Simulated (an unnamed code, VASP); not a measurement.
## One calculation of HBr, two programs

```
H Br
1.0
     3.33719    0.00000    0.00000
     0.00000    7.59441    0.00000
     0.00000    0.00000    7.37799
H Br
4 4
Cartesian
  0.0000 0.0000 0.0000
  0.0000 3.7972 3.6890
  1.6686 0.0000 3.6890
  1.6686 3.7972 0.0000
  1.6686 0.0000 0.0000
  1.6686 3.7972 3.6890
  0.0000 0.0000 3.6890
  0.0000 3.7972 0.0000
```

Change from the starting cell: strain along c alone, the other axes held, atoms relaxed: -3.0 %.

Alike in both runs: task single point; functional r2SCAN; k mesh 8 × 4 × 4; occupations gaussian, width 0.02 eV; no spin polarisation.

|  | VASP | unnamed code |
| --- | --- | --- |
| version | VASP 6.6.1 | unnamed code |
| potentials or method | VASP PAW PBE potentials, release 64 (H, Br) | scalar-relativistic, plane waves, PAW |
| plane-wave cutoff (eV) | 520 | 500 |
| valence electrons in the cell | 32 | 32 |

```tsv
	VASP	unnamed code	unnamed code less VASP
gap on the k mesh at the Fermi level (eV)	1.59	1.59	0.000
least direct gap on the mesh (eV)	1.69	1.69	0.000
pressure (GPa)	0.1	0.2	+0.08
traceless stress, the component that is largest in VASP (GPa)	0.15	0.12	-0.029
```

VASP's potentials were made for PBE, not for r2SCAN. The functional is the same, so the differences come from potentials, cutoffs and numerics.
